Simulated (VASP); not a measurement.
# ZrB2 (P6/mmm) in VASP: single point with LDA

Aim: the single point of ZrB2 with LDA.

Program: VASP 6.6.1. These are calculated values, not measurements. Logs are shortened: lines on timing, memory, paths and dates and some standing lists are left out, and cuts for length are marked.

## Step 1: The cell of the first run

Symmetry: P6/mmm, No. 191, hexagonal system. Conventional cell: a = 3.168 Å, b = 3.168 Å, c = 3.552 Å, α = 90.00°, β = 90.00°, γ = 120.00°. Zr (site symmetry 6/mmm) has 12 B at 2.55 Å and 6 Zr at 3.17 Å within 3.4 Å. Within 2.4 Å of B (site symmetry -6m2) lie 3 B at 1.83 Å.

## Step 2: Single point, LDA

File INCAR:

```
SYSTEM = ZrB2
  PREC = Accurate
  ENCUT = 500
  EDIFF = 1E-6
  ISMEAR = 0
  SIGMA = 0.1
  LREAL = .FALSE.
  LASPH = .TRUE.
  NELM = 120
  ALGO = Normal
  ISIF = 2
  LWAVE = .FALSE.
  LCHARG = .TRUE.
  GGA = CA
  LELF = .TRUE.
  LVHAR = .TRUE.
  NBANDS = 16
  GGA_COMPAT = .FALSE.
```

File KPOINTS:

```
Automatic mesh
0
G
  15 15 12
  0 0 0
```

File POSCAR:

```
ZrB2
1.0
    3.1675246600      0.0000000000      0.0000000000
   -1.5837623300      2.7431568200      0.0000000000
    0.0000000000      0.0000000000      3.5523880600
Zr B
1 2
Direct
    0.0000000000      0.0000000000      0.0000000000
    0.3333333300      0.6666666700      0.5000000000
    0.6666666700      0.3333333300      0.5000000000
```

Potentials or basis: VASP PAW LDA potentials, release 64 (Zr_sv, B).

Started as:

```bash
$ cat potpaw_LDA.64/Zr_sv/POTCAR potpaw_LDA.64/B/POTCAR > POTCAR
$ mpirun -np 1 vasp_std > vasp.out
```

OUTCAR:

```text
SYSTEM = ZrB2
   PREC = Accurate
   ENCUT = 500
   EDIFF = 1E-6
   ISMEAR = 0
   LREAL = .FALSE.
   LASPH = .TRUE.
   NELM = 120
   ISIF = 2
   GGA = CA

 ion  position               nearest neighbor table
   1  0.000  0.000  0.000-   2 2.55   3 2.55   2 2.55   3 2.55   2 2.55   2 2.55   3 2.55   3 2.55
                             3 2.55   3 2.55   2 2.55   2 2.55
   2  0.333  0.667  0.500-   3 1.83   3 1.83   3 1.83   1 2.55   1 2.55   1 2.55   1 2.55   1 2.55
                             1 2.55
   3  0.667  0.333  0.500-   2 1.83   2 1.83   2 1.83   1 2.55   1 2.55   1 2.55   1 2.55   1 2.55
                             1 2.55

  LATTYP: Found a hexagonal cell.
 ALAT       =     3.1675246600
 C/A-ratio  =     1.1215028899

  Lattice vectors:

 A1 = (   3.1675246600,   0.0000000000,   0.0000000000)
 A2 = (  -1.5837623300,   2.7431568200,   0.0000000000)
 A3 = (   0.0000000000,   0.0000000000,   3.5523880600)

Analysis of symmetry for initial positions (statically):
=====================================================================
 Subroutine PRICEL returns:
 Original cell was already a primitive cell.

 Routine SETGRP: Setting up the symmetry group for a
 hexagonal supercell.

 Subroutine GETGRP returns: Found 24 space group operations
 (whereof 24 operations were pure point group operations)
 out of a pool of 24 trial point group operations.

The static configuration has the point symmetry D_6h.

Analysis of symmetry for dynamics (positions and initial velocities):
=====================================================================
 Subroutine PRICEL returns:
 Original cell was already a primitive cell.

 Routine SETGRP: Setting up the symmetry group for a
 hexagonal supercell.

 Subroutine GETGRP returns: Found 24 space group operations
 (whereof 24 operations were pure point group operations)
 out of a pool of 24 trial point group operations.

The dynamic configuration has the point symmetry D_6h.

 Subroutine INISYM returns: Found 24 space group operations
 (whereof 24 operations are pure point group operations),
 and found     1 'primitive' translations

----------------------------------------------------------------------------------------

                                     Primitive cell

  volume of cell :      30.8668

  direct lattice vectors                    reciprocal lattice vectors
     3.167524660  0.000000000  0.000000000     0.315703935  0.182271752  0.000000000
    -1.583762330  2.743156820  0.000000000     0.000000000  0.364543504  0.000000000
     0.000000000  0.000000000  3.552388060     0.000000000  0.000000000  0.281500777

[... 82 lines left out ...]
   LASPH  =      T    aspherical Exc in radial PAW
   ENCUT  =  500.0 eV  36.75 Ry    6.06 a.u.   5.78  5.78  6.48*2*pi/ulx,y,z
   NELM   =    120;   NELMIN=  2; NELMDL= -5     # of ELM steps
   EDIFF  = 0.1E-05   stopping-criterion for ELM
   LREAL  =      F    real-space projection
[... 7 lines left out ...]
   TEBEG  =    0.0;   TEEND  =   0.0 temperature during run
   PSTRESS=    0.0 pullay stress
   NELECT =      18.0000    total number of electrons
   NUPDOWN=      -1.0000    fix difference up-down
   EMIN   =  10.00;   EMAX   =-10.00  energy-range for DOS
   EFERMI =   0.00;   METHOD = LEGACY
   ISMEAR =     0;   SIGMA  =   0.10  broadening in eV -4-tet -1-fermi 0-gaus
   EFERMI_NEDOS =   21; number of points for ismear=-14 and -15
   IALGO  =     38    algorithm
   IMIX   =      4    mixing-type and parameters
     AMIX     =   0.40;   BMIX     =  1.00
     AMIX_MAG =   1.60;   BMIX_MAG =  1.00
  volume/ion in A,a.u.               =      10.29        69.43
  Fermi-wavevector in a.u.,A,eV,Ry     =   1.367735  2.584645 25.452408  1.870699
  Thomas-Fermi vector in A             =   2.493761
   LORBIT       =      0    0 simple, 1 ext, 2 COOP (PROOUT), +10 PAW based schemes
   GGA     = CA    functional components
   LHFCALC =     F    Hartree Fock is set to
   AEXX    =    0.0000 exact exchange contribution
   IVDW    =     0    specifies the selected vdW correction
   LEPSILON=     F    determine dielectric tensor
   LRPA    =     F    only Hartree local field effects (RPA)
 non-spin polarized calculation
 Gauss-broadening in eV      SIGMA  =   0.10
  energy-cutoff  :      500.00
  volume of cell :       30.87
 maximum number of plane-waves:       796
 NGX is ok and might be reduce to    24

 number of electron      18.0000000 magnetization

 Free energy of the ion-electron system (eV)
  ---------------------------------------------------
  ext. energy  EPLUGINS =         0.00000000
  ---------------------------------------------------
  free energy    TOTEN  =       -27.44860151 eV

  energy without entropy =      -27.44749008  energy(sigma->0) =      -27.44804579

 E-fermi :  10.3963     XC(G=0): -12.5679

 val. band max:       10.3954162670   @ k =   0.0667   0.0667   0.4167
 cond. band min:      10.4075797162   @ k =   0.1333   0.1333   0.2500
 fundamental gap:      0.0121634492
 Fermi energy:        10.3963342463

 k-point     1 :       0.0000    0.0000    0.0000
  band No.  band energies     occupation
      1     -37.9519      2.00000
      2     -16.2989      2.00000
      3     -15.7233      2.00000
      4     -15.7233      2.00000
      5      -2.1368      2.00000
      6       7.8134      2.00000
[... 433 lines left out ...]
      3     -16.1574      2.00000
      4     -16.1075      2.00000
      5       2.1893      2.00000
      6       2.3411      2.00000
[... 8 lines left out ...]
     15      19.7532      0.00000
     16      20.0502      0.00000

 [... further k-points ...]

------------------------ aborting loop because EDIFF is reached ----------------------------------------

  FORCE on cell =-STRESS in cart. coord.  units (eV):
  Direction    XX          YY          ZZ          XY          YZ          ZX
  --------------------------------------------------------------------------------------
  -------------------------------------------------------------------------------------
  Total       -1.6672552     -1.6672552     -1.9452367      0.0000000     -0.0000000      0.0000000
  in kB      -86.5409448    -86.5409446   -100.9699176      0.0000000     -0.0000000      0.0000000
  external PRESSURE =     -91.3506023 kB  Pullay stress =       0.0000000 kB

 VOLUME and BASIS-vectors are now :
 -----------------------------------------------------------------------------
  energy-cutoff  :      500.00
  volume of cell :       30.87
      direct lattice vectors                 reciprocal lattice vectors
     3.167524660  0.000000000  0.000000000     0.315703935  0.182271752  0.000000000
    -1.583762330  2.743156820  0.000000000     0.000000000  0.364543504  0.000000000
     0.000000000  0.000000000  3.552388060     0.000000000  0.000000000  0.281500777

 POSITION                                       TOTAL-FORCE (eV/Angst)
 -----------------------------------------------------------------------------------
      0.00000      0.00000      0.00000         0.000000      0.000000      0.000000
     -0.00000      1.82877      1.77619        -0.000000      0.000000      0.000000
      1.58376      0.91439      1.77619         0.000000      0.000000     -0.000000
 -----------------------------------------------------------------------------------
    total drift:                                0.000000     -0.000000     -0.000000

  FREE ENERGIE OF THE ION-ELECTRON SYSTEM (eV)
  ---------------------------------------------------
  free  energy   TOTEN  =       -27.4486015074 eV

  energy  without entropy=      -27.4474900813  energy(sigma->0) =      -27.44804579
```

It took 96 s on 1 thread of Intel Xeon 8481C, shared host; peak memory 0.2 GiB.

What came out:

| Item | Value |
| --- | --- |
| Free energy | -27.4486 eV |
| Pressure | -9.1 GPa |
| Band gap on the k mesh | zero (bands 9 and 10 overlap by 1.04 eV) |

Stress tensor (GPa, compression positive):
```
 -8.65   0.00   0.00
  0.00  -8.65   0.00
  0.00   0.00 -10.10
```

Levels at points of the mesh, in eV from the Fermi level:
| k point | band 5 | band 6 | band 7 | band 8 | band 9 | band 10 | band 11 | band 12 | band 13 | band 14 |
| --- | --- | --- | --- | --- | --- | --- | --- | --- | --- | --- |
| (0.00, 0.00, 0.00) | -12.53 | -2.58 | -2.56 | -2.56 | -2.33 | 3.38 | 3.38 | 4.09 | 4.09 | 5.09 |
| (0.00, 0.00, 0.50) | -10.51 | -6.89 | -0.91 | -0.91 | 0.39 | 0.39 | 0.78 | 0.78 | 1.70 | 5.11 |

Caveat: the cell stands under tension.
